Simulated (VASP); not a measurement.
# H20SO12 in VASP: further runs, part 2 of 2

VASP 6.6.1.

## 4. Single point, PBE+D3(BJ)

This run uses another cell than the first one, of 16.42 Å³/atom.

INCAR

```
SYSTEM = H20SO12
  PREC = Accurate
  ENCUT = 520
  EDIFF = 1E-6
  ISMEAR = -1
  SIGMA = 0.05
  LREAL = Auto
  LASPH = .TRUE.
  NELM = 120
  ALGO = Normal
  ISIF = 2
  LWAVE = .FALSE.
  LCHARG = .FALSE.
  GGA = PE
  IVDW = 12
  NBANDS = 71
  GGA_COMPAT = .FALSE.
```

KPOINTS

```
regular mesh
0
G
  1 1 1
  0 0 0
```

POSCAR

```
H20SO12
1.0
    8.1530860000      0.0000000000      0.0000000000
    0.0000000000      8.1530860000      0.0000000000
    0.0000000000      0.0000000000      8.1530860000
O H S
12 20 1
Direct
    0.1811951941      0.5521222271      0.3169352071
    0.1451597591      0.6642147525      0.8901169447
    1.0280892413      0.4187739465      0.6348639031
    0.9741587419      0.0836861036      0.5426779504
    0.9807206744      0.7733145462      0.2837943817
    0.1621594572      0.2261229674      0.8831625228
    0.3899382393      0.9040257885      0.6677594226
    0.6756950681      0.1601111530      0.6997718410
    0.5613825244      0.4641678010      0.9928633158
    1.0015348789      0.2900006206      0.2244671527
    0.4953093835      0.5211891546      0.5946337375
    0.6457309539      0.4203071083      0.3622432046
    0.2214130944      0.4788248278      0.3997382096
    0.1014217193      0.6276273794      0.3767775785
    0.1355192377      0.7784046433      0.8947532260
    0.2075901076      0.6372924314      0.9940775799
    0.9206452624      0.3753057431      0.6650978537
    1.0578693761      0.4805787649      0.7302756281
    0.9751522307      0.1567504623      0.4492777336
    1.0520556265      0.1493544898      0.6072301948
    0.9839587121      0.8896631288      0.3481135855
    0.9983213718      0.8131522224      0.1777731769
    0.2491203944      0.3088646434      0.8815557692
    0.2375910177      0.1371259913      0.8318200004
    0.3682286683      0.7930616701      0.6166744715
    0.3969171918      0.9585818180      0.5649149291
    0.7773375627      0.1481156951      0.6338458836
    0.7101728106      0.1882109425      0.8239947426
    0.5483813123      0.3595325745      1.0687977534
    0.6153252891      0.5399795856      1.0791251313
    1.0484986912      0.2350030406      0.1268476746
    1.0697544464      0.3852896928      0.2510460456
    0.6254932182      0.5414759516      0.4875331868
```

Potentials or basis: VASP PAW PBE potentials, release 64 (O, H, S).

Command:

```sh
$ cat potpaw_PBE.64/O/POTCAR potpaw_PBE.64/H/POTCAR potpaw_PBE.64/S/POTCAR > POTCAR
$ mpirun -np 1 vasp_gam > vasp.out
```

OUTCAR:

```text
SYSTEM = H20SO12
   PREC = Accurate
   ENCUT = 520
   EDIFF = 1E-6
   ISMEAR = -1
   LREAL = Auto
   LASPH = .TRUE.
   NELM = 120
   ISIF = 2
   GGA = PE
   IVDW = 12
 IVDW          = 12

 ion  position               nearest neighbor table
   1  0.181  0.552  0.317-  13 0.96  14 1.02
   2  0.145  0.664  0.890-  15 0.94  16 1.01
   3  0.028  0.419  0.635-  18 0.96  17 0.98
   4  0.974  0.084  0.543-  19 0.97  20 0.98
   5  0.981  0.773  0.284-  22 0.93  21 1.08
   6  0.162  0.226  0.883-  23 0.98  24 1.04
   7  0.390  0.904  0.668-  26 0.95  25 1.01
   8  0.676  0.160  0.700-  27 0.99  28 1.08
   9  0.561  0.464  0.993-  30 1.03  29 1.06
  10  0.002  0.290  0.224-  32 0.98  31 0.99
  11  0.495  0.521  0.595-  33 1.38
  12  0.646  0.420  0.362-  33 1.43
  13  0.221  0.479  0.400-   1 0.96
  14  0.101  0.628  0.377-   1 1.02
  15  0.136  0.778  0.895-   2 0.94
  16  0.208  0.637  0.994-   2 1.01
[... 14 lines left out ...]
  31  0.048  0.235  0.127-  10 0.99
  32  0.070  0.385  0.251-  10 0.98
  33  0.625  0.541  0.488-  11 1.38  12 1.43

  LATTYP: Found a simple cubic cell.
 ALAT       =     8.1530860000

  Lattice vectors:

 A1 = (   8.1530860000,   0.0000000000,   0.0000000000)
 A2 = (   0.0000000000,   8.1530860000,   0.0000000000)
 A3 = (   0.0000000000,   0.0000000000,   8.1530860000)

Analysis of symmetry for initial positions (statically):
=====================================================================
 Subroutine PRICEL returns:
 Original cell was already a primitive cell.

 Routine SETGRP: Setting up the symmetry group for a
 simple cubic supercell.

 Subroutine GETGRP returns: Found  1 space group operations
 (whereof  1 operations were pure point group operations)
 out of a pool of 48 trial point group operations.

The static configuration has the point symmetry C_1 .

Analysis of symmetry for dynamics (positions and initial velocities):
=====================================================================
[... 171 lines left out ...]
  Thomas-Fermi vector in A             =   2.051641
   LORBIT       =      0    0 simple, 1 ext, 2 COOP (PROOUT), +10 PAW based schemes
   GGA     = PE    functional components
   LHFCALC =     F    Hartree Fock is set to
   AEXX    =    0.0000 exact exchange contribution
   IVDW    =    12    specifies the selected vdW correction
   LEPSILON=     F    determine dielectric tensor
   LRPA    =     F    only Hartree local field effects (RPA)
 non-spin polarized calculation
  energy-cutoff  :      520.00
  volume of cell :      541.96
 maximum number of plane-waves:      7266
 NGX is ok and might be reduce to    64

 number of electron      97.9999990 magnetization

 Free energy of the ion-electron system (eV)
  ---------------------------------------------------
  ext. energy  EPLUGINS =         0.00000000
  ---------------------------------------------------
  free energy    TOTEN  =      -160.07513014 eV

  energy without entropy =     -160.07513014  energy(sigma->0) =     -160.07513014

 E-fermi :  -2.9250     XC(G=0):  -5.4291

 val. band max:       -4.1280257995   @ k =   0.0000   0.0000   0.0000
 cond. band min:      -1.7168004492   @ k =   0.0000   0.0000   0.0000
 fundamental gap:      2.4112253502
 Fermi energy:        -2.9249500928

 k-point     1 :       0.0000    0.0000    0.0000
  band No.  band energies     occupation
      1     -26.9319      2.00000
      2     -24.1886      2.00000
      3     -23.4256      2.00000
      4     -23.3127      2.00000
      5     -23.2841      2.00000
      6     -23.1388      2.00000
[... 53 lines left out ...]
     60       3.6631      0.00000
     61       3.8425      0.00000
 [bands above 61 left out]

------------------------ aborting loop because EDIFF is reached ----------------------------------------

 Edisp (eV)   -0.86748

 E8    (eV) :    -0.1913

  FORCE on cell =-STRESS in cart. coord.  units (eV):
  Direction    XX          YY          ZZ          XY          YZ          ZX
  --------------------------------------------------------------------------------------
  -------------------------------------------------------------------------------------
  Total       0.74390    -3.50653    -3.53196    -0.57071    -5.14622    -2.82049
  in kB       2.19916   -10.36625   -10.44145    -1.68716   -15.21363    -8.33814
  external pressure =       -6.20 kB  Pullay stress =        0.00 kB

 VOLUME and BASIS-vectors are now :
 -----------------------------------------------------------------------------
  energy-cutoff  :      520.00
  volume of cell :      541.96
      direct lattice vectors                 reciprocal lattice vectors
     8.153086000  0.000000000  0.000000000     0.122652944  0.000000000  0.000000000
     0.000000000  8.153086000  0.000000000     0.000000000  0.122652944  0.000000000
     0.000000000  0.000000000  8.153086000     0.000000000  0.000000000  0.122652944

 POSITION                                       TOTAL-FORCE (eV/Angst)
 -----------------------------------------------------------------------------------
      1.47730      4.50150      2.58400        -0.367563      0.680870      0.505788
      1.18350      5.41540      7.25720         0.931592     -2.425564      1.555790
      0.22901      3.41430      5.17610        -0.675330     -0.240066     -0.848839
      7.94240      0.68230      4.42450         0.389261      0.126300      0.271963
      7.99590      6.30490      2.31380        -0.861374      3.480588      3.737751
      1.32210      1.84360      7.20050         2.365128     -1.942475     -0.891315
[... 25 lines left out ...]
      0.56871      3.14130      2.04680         0.209614      0.481966     -0.208023
      5.09970      4.41470      3.97490         3.062087      0.864198     -1.787100
 -----------------------------------------------------------------------------------
    total drift:                               -0.000337      0.011324      0.006878

  FREE ENERGIE OF THE ION-ELECTRON SYSTEM (eV)
  ---------------------------------------------------
  free  energy   TOTEN  =      -160.9426113162 eV

  energy  without entropy=     -160.9426113160  energy(sigma->0) =     -160.94261132
```

OSZICAR:

```text
N       E                     dE             d eps       ncg     rms          rms(c)
DAV:   1     0.858541075060E+03    0.85854E+03   -0.48938E+04   150   0.121E+03
DAV:   2    -0.632849044778E+02   -0.92183E+03   -0.88682E+03   189   0.292E+02
DAV:   3    -0.177461028565E+03   -0.11418E+03   -0.11339E+03   172   0.111E+02
DAV:   4    -0.179593761367E+03   -0.21327E+01   -0.21269E+01   164   0.170E+01
DAV:   5    -0.179633802378E+03   -0.40041E-01   -0.39995E-01   180   0.217E+00    0.471E+01
DAV:   6    -0.160915123658E+03    0.18719E+02   -0.67702E+01   164   0.298E+01    0.261E+01
DAV:   7    -0.160383588083E+03    0.53154E+00   -0.31990E+00   172   0.670E+00    0.961E+00
DAV:   8    -0.160107747802E+03    0.27584E+00   -0.31506E-01   172   0.251E+00    0.267E+00
DAV:   9    -0.160065715817E+03    0.42032E-01   -0.70301E-02   180   0.118E+00    0.453E-01
DAV:  10    -0.160068472646E+03   -0.27568E-02   -0.72469E-03   164   0.392E-01    0.282E-01
DAV:  11    -0.160072644431E+03   -0.41718E-02   -0.61764E-03   156   0.450E-01    0.116E-01
DAV:  12    -0.160073909608E+03   -0.12652E-02   -0.17632E-03   172   0.203E-01    0.769E-02
DAV:  13    -0.160074664643E+03   -0.75504E-03   -0.39807E-04   149   0.934E-02    0.574E-02
DAV:  14    -0.160075145448E+03   -0.48080E-03   -0.15260E-04   156   0.633E-02    0.325E-02
DAV:  15    -0.160075130693E+03    0.14755E-04   -0.78079E-05   149   0.494E-02    0.124E-02
DAV:  16    -0.160075128921E+03    0.17718E-05   -0.16133E-05   180   0.170E-02    0.101E-02
DAV:  17    -0.160075130074E+03   -0.11527E-05   -0.62740E-06   156   0.121E-02    0.286E-03
DAV:  18    -0.160075130143E+03   -0.69636E-07   -0.90156E-07   124   0.492E-03
   1 F= -.16094261E+03 E0= -.16094261E+03  d E =-.172268E-09
```

It took 68 s on 1 thread of Intel Xeon 8481C, shared host; peak memory 0.56 GiB.

What came out:

| Quantity | Value |
| --- | --- |
| Free energy | -160.9426 eV |
| Pressure | -0.6 GPa |
| Largest force | 5.180 eV/Å |
| Band gap on the k mesh | 2.41 eV |
| Dispersion energy per atom | -0.026 eV |

Forces on the atoms (eV/Å):
```
O   -0.368  0.681  0.506
O    0.932 -2.426  1.556
O   -0.675 -0.240 -0.849
O    0.389  0.126  0.272
O   -0.861  3.481  3.738
O    2.365 -1.942 -0.891
O   -0.650 -2.203 -0.384
O    0.680  1.096  2.984
O    0.564 -1.175  3.416
O   -0.317 -1.377 -0.342
O   -3.457 -0.183  2.786
O    0.269 -0.652 -1.030
H    0.402 -0.420  0.695
H    0.851 -0.827 -1.213
H   -0.145  2.114 -0.269
H   -0.747  0.132 -1.314
H    0.063 -0.018 -0.096
H    0.473  0.718  0.805
H   -0.332  0.406 -1.429
H    0.001 -0.363  0.529
H   -0.212 -2.964 -1.045
H    0.375  0.263 -2.318
H   -0.371  0.625  0.248
H   -1.667  0.910  0.887
H    0.101  0.770  1.439
H    0.372  1.511 -0.838
H    0.014 -0.338  0.601
H   -0.655 -0.740 -3.526
H    0.299  2.351 -1.743
H   -0.881 -1.285 -1.659
H   -0.085  0.623  0.482
H    0.210  0.482 -0.208
S    3.062  0.864 -1.787
```

Stress tensor (GPa, compression positive):
```
 0.22 -0.17 -0.83
-0.17 -1.04 -1.52
-0.83 -1.52 -1.04
```

Caveat: the k points lie up to 0.77 Å⁻¹ apart; the atoms stand as in a frame of molecular dynamics.

## 5. Overview

```tsv
cell	gap on the mesh (eV)	pressure (GPa)	largest force (eV/Å)
a = 7.586 Å, 33 atoms, atomic positions A	2.91	1.1	5.78
a = 7.437 Å, 33 atoms, atomic positions B	1.92	0.8	4.79
a = 8.153 Å, 33 atoms, atomic positions C	2.41	-0.6	5.18
```

Alike in all rows: task single point; level PBE+D3(BJ); potentials or basis VASP PAW PBE potentials, release 64 (O, H, S); no spin polarisation; k mesh 1 × 1 × 1; cutoff (eV) 520; smearing fermi-dirac 0.05 eV.

Caveats: all runs use coarse meshes; the atoms stand as in a frame of molecular dynamics (at least some runs).

Absolute energies hang on the potentials; compare differences alone.
